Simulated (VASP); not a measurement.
# MnSbBrF2 (C2/m) in VASP: a series of runs, part 2 of 2

VASP 6.6.1. The steps go on from the part before.

## (3) Single point, PBE

Input file INCAR:

```
SYSTEM = MnSbBrF2
ALGO     = Normal         ! electronic algorithm
EDIFF    = 1E-6           ! SCF threshold, eV
ENCUT    = 520            ! plane-wave cutoff, eV
GGA      = PE             ! functional
ISIF     = 2              ! what is computed and relaxed
ISMEAR   = -1             ! smearing method
LASPH    = .TRUE.         ! aspherical terms in the spheres
LCHARG   = .FALSE.        ! write CHGCAR
LREAL    = .FALSE.        ! projectors in reciprocal space
LWAVE    = .FALSE.        ! write WAVECAR
NBANDS   = 50             ! bands
NELM     = 80             ! most SCF steps
PREC     = Accurate       ! precision mode
SIGMA    = 0.0767         ! smearing width, eV
```

Input file KPOINTS:

```
k-points
0
G
  5 5 2
  0 0 0
```

Input file POSCAR:

```
MnSbBrF2
1.0
    0.0000000000      3.6394180000      0.0000000000
    5.9866250000     -1.8197090000      0.0000000000
    0.1580930000      0.0000000000     -9.0572370000
Mn Sb F Br
2 2 4 2
Direct
    0.0000000000      0.0000000000      0.5000000000
    0.0000000000      0.0000000000      0.0000000000
    0.2910000000      0.5820000000      0.8094000000
    0.7090000000      0.4180000000      0.1906000000
    0.9240000000      0.8480000000      0.7570000000
    0.0760000000      0.1520000000      0.2430000000
    0.3600000000      0.7200000000      0.0488400000
    0.6400000000      0.2800000000      0.9511600000
    0.3660000000      0.7320000000      0.4299000000
    0.6340000000      0.2680000000      0.5701000000
```

Potentials or basis: VASP PAW PBE potentials, release 64 (Mn_pv, Sb, F, Br).

Launch:

```console
cat potpaw_PBE.64/Mn_pv/POTCAR potpaw_PBE.64/Sb/POTCAR potpaw_PBE.64/F/POTCAR potpaw_PBE.64/Br/POTCAR > POTCAR
mpirun -np 1 vasp_std > vasp.out
```

OUTCAR:

```text
SYSTEM = MnSbBrF2
   EDIFF = 1E-6
   ENCUT = 520
   GGA = PE
   ISIF = 2
   ISMEAR = -1
   LASPH = .TRUE.
   LREAL = .FALSE.
   NELM = 80
   PREC = Accurate

 ion  position               nearest neighbor table
   1  0.000  0.000  0.500-   5 2.48   6 2.48  10 2.51   9 2.51  10 2.51   9 2.51
   2  0.000  0.000  0.000-   5 2.40   6 2.40   8 2.51   7 2.51   8 2.51   7 2.51
   3  0.291  0.582  0.809-   7 2.33   5 2.46   5 2.46
   4  0.709  0.418  0.191-   8 2.33   6 2.46   6 2.46
   5  0.924  0.848  0.757-   2 2.40   3 2.46   3 2.46   1 2.48
   6  0.076  0.152  0.243-   2 2.40   4 2.46   4 2.46   1 2.48
   7  0.360  0.720  0.049-   3 2.33   2 2.51   2 2.51
   8  0.640  0.280  0.951-   4 2.33   2 2.51   2 2.51
   9  0.366  0.732  0.430-   1 2.51   1 2.51
  10  0.634  0.268  0.570-   1 2.51   1 2.51

  LATTYP: Found a base centered monoclinic cell.
 ALAT       =    11.9732500000
 B/A-ratio  =     0.3039624162
 C/A-ratio  =     0.7565712436
 COS(beta)  =    -0.0174522233

  Lattice vectors:

 A1 = (  -5.9866250000,  -1.8197090000,   0.0000000000)
 A2 = (  -5.9866250000,   1.8197090000,   0.0000000000)
 A3 = (   0.1580930000,   0.0000000000,  -9.0572370000)

Analysis of symmetry for initial positions (statically):
=====================================================================
 Subroutine PRICEL returns:
 Original cell was already a primitive cell.

 Routine SETGRP: Setting up the symmetry group for a
 base centered monoclinic supercell.

 Subroutine GETGRP returns: Found  4 space group operations
 (whereof  4 operations were pure point group operations)
 out of a pool of  4 trial point group operations.

The static configuration has the point symmetry C_2h.

Analysis of symmetry for dynamics (positions and initial velocities):
=====================================================================
 Subroutine PRICEL returns:
 Original cell was already a primitive cell.

 Routine SETGRP: Setting up the symmetry group for a
 base centered monoclinic supercell.

 Subroutine GETGRP returns: Found  4 space group operations
 (whereof  4 operations were pure point group operations)
 out of a pool of  4 trial point group operations.

The dynamic configuration has the point symmetry C_2h.

 Subroutine INISYM returns: Found  4 space group operations
 (whereof  4 operations are pure point group operations),
 and found     1 'primitive' translations

----------------------------------------------------------------------------------------

                                     Primitive cell

  volume of cell :     197.3375

  direct lattice vectors                    reciprocal lattice vectors
     0.000000000  3.639418000  0.000000000     0.083519512  0.274769208  0.001457823
     5.986625000 -1.819709000  0.000000000     0.167039024  0.000000000  0.002915646
     0.158093000  0.000000000 -9.057237000     0.000000000  0.000000000 -0.110408947

  length of vectors
     3.639418000  6.257077571  9.058616642     0.287185918  0.167064469  0.110408947

  position of ions in fractional coordinates (direct lattice)
     1.000000000  1.000000000  0.500000000
     0.000000000  0.000000000  0.000000000
     0.291000000  0.582000000  0.809400000
     0.709000000  0.418000000  0.190600000
     0.924000000  0.848000000  0.757000000
     0.076000000  0.152000000  0.243000000
[... 47 lines left out ...]
  0.200000  0.000000 -0.000000      4.000000
  0.400000  0.000000 -0.000000      4.000000
  0.000000  0.200000 -0.000000      2.000000
  0.200000  0.200000  0.000000      4.000000
  0.400000  0.200000 -0.000000      4.000000
[... 10 lines left out ...]
  0.000000  0.400000  0.500000      2.000000
  0.200000  0.400000  0.500000      2.000000
   k-points           NKPTS =     18   k-points in BZ     NKDIM =     18   number of bands    NBANDS=     50
   number of dos      NEDOS =    301   number of ions     NIONS =     10
   total plane-waves  NPLWV =  94080
   dimension x,y,z NGX =    28 NGY =   48 NGZ =   70
   dimension x,y,z NGXF=    56 NGYF=   96 NGZF=  140
   ions per type =               2   2   4   2
   NGX,Y,Z   is equivalent  to a cutoff of  12.79, 12.75, 12.85 a.u.
   NGXF,Y,Z  is equivalent  to a cutoff of  25.58, 25.51, 25.69 a.u.
 SYSTEM =  MnSbBrF2
   PREC   = accura    normal or accurate (medium, high low for compatibility)
   ISTART =      0    job   : 0-new  1-cont  2-samecut
   ICHARG =      2    charge: 1-file 2-atom 10-const
   ISPIN  =      1    spin polarized calculation?
   LNONCOLLINEAR =      F non collinear calculations
   LSORBIT =      F    spin-orbit coupling
   LASPH  =      T    aspherical Exc in radial PAW
   ENCUT  =  520.0 eV  38.22 Ry    6.18 a.u.   6.77 11.63 16.84*2*pi/ulx,y,z
   NELM   =     80;   NELMIN=  2; NELMDL= -5     # of ELM steps
   EDIFF  = 0.1E-05   stopping-criterion for ELM
   LREAL  =      F    real-space projection
   EDIFFG = 0.1E-04   stopping-criterion for IOM
   NSW    =      0    number of steps for IOM
   IBRION =     -1    ionic relax: 0-MD 1-quasi-New 2-CG
   NFREE  =      0    steps in history (QN), initial steepest desc. (CG)
   ISIF   =      2    stress and relaxation
   ISYM   =      2    0-nonsym 1-usesym 2-fastsym
   POTIM  = 0.5000    time-step for ionic-motion
   TEBEG  =    0.0;   TEEND  =   0.0 temperature during run
   PSTRESS=    0.0 pullay stress
   NELECT =      78.0000    total number of electrons
   NUPDOWN=      -1.0000    fix difference up-down
   EMIN   =  10.00;   EMAX   =-10.00  energy-range for DOS
   EFERMI =   0.00;   METHOD = LEGACY
   ISMEAR =    -1;   SIGMA  =   0.08  broadening in eV -4-tet -1-fermi 0-gaus
   EFERMI_NEDOS =   21; number of points for ismear=-14 and -15
   IALGO  =     38    algorithm
   IMIX   =      4    mixing-type and parameters
     AMIX     =   0.40;   BMIX     =  1.00
     AMIX_MAG =   1.60;   BMIX_MAG =  1.00
  volume/ion in A,a.u.               =      19.73       133.17
  Fermi-wavevector in a.u.,A,eV,Ry     =   1.201443  2.270398 19.639533  1.443465
  Thomas-Fermi vector in A             =   2.337252
   LORBIT       =      0    0 simple, 1 ext, 2 COOP (PROOUT), +10 PAW based schemes
   GGA     = PE    functional components
[... 5 lines left out ...]
 non-spin polarized calculation
  energy-cutoff  :      520.00
  volume of cell :      197.34
 maximum number of plane-waves:      5326
   NGX = 13   NGY = 23   NGZ = 33

 number of electron      78.0000026 magnetization

 Free energy of the ion-electron system (eV)
  ---------------------------------------------------
  ext. energy  EPLUGINS =         0.00000000
  ---------------------------------------------------
  free energy    TOTEN  =       -40.64844019 eV

  energy without entropy =      -40.25691978  energy(sigma->0) =      -40.45267999

 E-fermi :   4.4780     XC(G=0):  -9.5101

 val. band max:        4.4778975205   @ k =   0.4000   0.2000   0.5000
 cond. band min:       4.4900579903   @ k =   0.2000   0.0000  -0.0000
 fundamental gap:      0.0121604698
 Fermi energy:         4.4779925407

 k-point     1 :       0.0000    0.0000    0.0000
  band No.  band energies     occupation
      1     -43.2526      2.00000
      2     -43.1732      2.00000
      3     -43.1729      2.00000
      4     -43.1372      2.00000
      5     -43.1338      2.00000
      6     -43.1050      2.00000
[... 943 lines left out ...]
     49       8.0342      0.00000
     50       9.5332      0.00000

------------------------ aborting loop because EDIFF is reached ----------------------------------------

  FORCE on cell =-STRESS in cart. coord.  units (eV):
  Direction    XX          YY          ZZ          XY          YZ          ZX
  --------------------------------------------------------------------------------------
  -------------------------------------------------------------------------------------
  Total       -4.0136844     -7.7426525     -7.4697067      0.0000000      0.0000000      1.4915760
  in kB      -32.5869770    -62.8623520    -60.6463136      0.0000000      0.0000000     12.1100583
  external PRESSURE =     -52.0318809 kB  Pullay stress =       0.0000000 kB

 VOLUME and BASIS-vectors are now :
 -----------------------------------------------------------------------------
  energy-cutoff  :      520.00
  volume of cell :      197.34
      direct lattice vectors                 reciprocal lattice vectors
     0.000000000  3.639418000  0.000000000     0.083519512  0.274769208  0.001457823
     5.986625000 -1.819709000  0.000000000     0.167039024  0.000000000  0.002915646
     0.158093000  0.000000000 -9.057237000     0.000000000  0.000000000 -0.110408947

 POSITION                                       TOTAL-FORCE (eV/Angst)
 -----------------------------------------------------------------------------------
      0.07905      0.00000     -4.52862        -0.000000      0.000000      0.000000
      0.00000      0.00000      0.00000         0.000000      0.000000      0.000000
      3.61218     -0.00000     -7.33093        -0.199776     -0.000000     -0.594266
      2.53254      1.81971     -1.72631         0.199776      0.000000      0.594266
      5.19633      1.81971     -6.85633         0.882257     -0.000000      0.069617
      0.94838      0.00000     -2.20091        -0.882257     -0.000000     -0.069617
      4.31809      0.00000     -0.44236         0.883320     -0.000000      0.548636
      1.82663      1.81971     -8.61488        -0.883320      0.000000     -0.548636
      4.45017      0.00000     -3.89371         0.820040      0.000000     -0.450614
      1.69454      1.81971     -5.16353        -0.820040     -0.000000      0.450614
 -----------------------------------------------------------------------------------
    total drift:                                0.000000      0.000000      0.000000

  FREE ENERGIE OF THE ION-ELECTRON SYSTEM (eV)
  ---------------------------------------------------
  free  energy   TOTEN  =       -40.6484401879 eV

  energy  without entropy=      -40.2569197839  energy(sigma->0) =      -40.45267999
```

It took 3.3 min on 1 thread of Intel Xeon Platinum 8488C (Sapphire Rapids), shared host; peak memory 0.39 GiB.

Results:

```
Free energy            : -40.6484 eV
Pressure               : -5.2 GPa
Largest force          : 1.040 eV/Å
Band gap on the k mesh : zero (bands 39 and 40 overlap by 0.02 eV)
```

Forces on the atoms (eV/Å):
```
Mn   0.000  0.000  0.000
Mn   0.000  0.000  0.000
Sb  -0.200  0.000 -0.594
Sb   0.200  0.000  0.594
F    0.882  0.000  0.070
F   -0.882  0.000 -0.070
F    0.883  0.000  0.549
F   -0.883  0.000 -0.549
Br   0.820  0.000 -0.451
Br  -0.820  0.000  0.451
```

Stress tensor (GPa, compression positive):
```
-3.26  0.00  1.21
 0.00 -6.29  0.00
 1.21  0.00 -6.06
```

Levels at points of the mesh, in eV from the Fermi level:
```csv
k point,band 35,band 36,band 37,band 38,band 39,band 40,band 41,band 42,band 43,band 44
"(0.00, 0.00, 0.00)",-0.43,-0.40,-0.24,-0.21,-0.06,0.02,0.10,0.29,0.76,0.87
"(0.00, 0.00, 0.50)",-0.44,-0.35,-0.20,-0.17,-0.07,0.07,0.29,0.54,0.70,0.75
```

Caveat: the k points lie up to 0.36 Å⁻¹ apart; spin-orbit coupling is left out, which moves the levels of the heavy elements; the run has no spin polarisation; semilocal functionals often make such compounds metallic where correlation or magnetic order opens a gap, which also shifts bond lengths; forces of over 1 eV/Å act on the atoms, so gaps and moduli don't describe the material at rest. With open d or f shells a metallic result of PBE can be an artefact of self-interaction; +U or a hybrid may open a gap.

## (4) Single point, PBE+U

Input file INCAR:

```
PREC     = Accurate       # precision mode
ENCUT    = 520            # plane-wave cutoff, eV
EDIFF    = 1E-6           # SCF threshold, eV
ISMEAR   = -1             # smearing method
SIGMA    = 0.0767         # smearing width, eV
LREAL    = F              # projectors in reciprocal space
LASPH    = T              # aspherical terms in the spheres
NELM     = 150            # most SCF steps
ALGO     = Normal         # electronic algorithm
ISIF     = 2              # what is computed and relaxed
LWAVE    = F              # write WAVECAR
LCHARG   = F              # write CHGCAR
LMAXMIX  = 4              # l up to which the mixer works
LDAU     = T              # DFT+U
LDAUTYPE = 2            
LDAUL    = 2 -1 -1 -1     # shell
LDAUU    = 4 0 0 0        # U, eV
LDAUJ    = 0 0 0 0      
LDAUPRINT= 1            
GGA      = PE             # functional
NBANDS   = 50             # bands
```

Input file KPOINTS:

```
regular mesh
0
Gamma
  5 5 2
```

POSCAR is that of step 3.

Launch:

```console
cat potpaw_PBE.64/Mn_pv/POTCAR potpaw_PBE.64/Sb/POTCAR potpaw_PBE.64/F/POTCAR potpaw_PBE.64/Br/POTCAR > POTCAR
mpirun -np 1 vasp_std > vasp.out
```

Run time: 5.7 min. Hardware: 1 thread of Intel Xeon Platinum 8488C (Sapphire Rapids), shared host; peak memory 0.4 GiB.

The run converged. Its results:

* Free energy: -35.6398 eV
* Pressure: -3.6 GPa
* Largest force: 1.084 eV/Å
* Band gap on the k mesh: zero (bands 39 and 40 overlap by 0.30 eV)

Forces in eV/Å, atoms in the order of the input:
```
Mn   0.000  0.000  0.000
Mn   0.000  0.000  0.000
Sb  -0.067  0.000 -0.422
Sb   0.067  0.000  0.422
F    0.686  0.000  0.138
F   -0.686  0.000 -0.138
F    0.737  0.000  0.794
F   -0.737  0.000 -0.794
Br   0.235  0.000 -0.295
Br  -0.235  0.000  0.295
```

Stress tensor (GPa, compression positive):
```
-0.75  0.00  0.98
 0.00 -4.07  0.00
 0.98  0.00 -6.08
```

Levels at points of the mesh, in eV from the Fermi level:
| k point | band 35 | band 36 | band 37 | band 38 | band 39 | band 40 | band 41 | band 42 | band 43 | band 44 |
| --- | --- | --- | --- | --- | --- | --- | --- | --- | --- | --- |
| (0.00, 0.00, 0.00) | -0.68 | -0.44 | -0.34 | -0.34 | -0.27 | 0.12 | 0.82 | 1.49 | 2.26 | 2.40 |
| (0.00, 0.00, 0.50) | -0.68 | -0.39 | -0.34 | -0.26 | -0.16 | 0.28 | 0.72 | 0.93 | 2.24 | 2.41 |

Eigenvalues of the final occupation matrices:
| site | spin | trace | eigenvalues |
| --- | --- | --- | --- |
| site 1 d | 1 | 2.60 | 0.05 0.13 0.64 0.88 0.90 |
| site 1 d | 2 | 2.60 | 0.05 0.13 0.64 0.88 0.90 |
| site 2 d | 1 | 2.64 | 0.02 0.03 0.84 0.87 0.88 |
| site 2 d | 2 | 2.64 | 0.02 0.03 0.84 0.87 0.88 |

Caveat: the k points lie up to 0.36 Å⁻¹ apart; spin-orbit coupling is left out, which moves the levels of the heavy elements; the run has no spin polarisation; U without spin polarisation on a metal has little footing; forces of over 1 eV/Å act on the atoms, so gaps and moduli don't describe the material at rest. Spin polarisation is off, so any magnetic state and its effect on volume and gap are missing.

The gap in the log of VASP goes by the Fermi energy; the results here count the filled bands.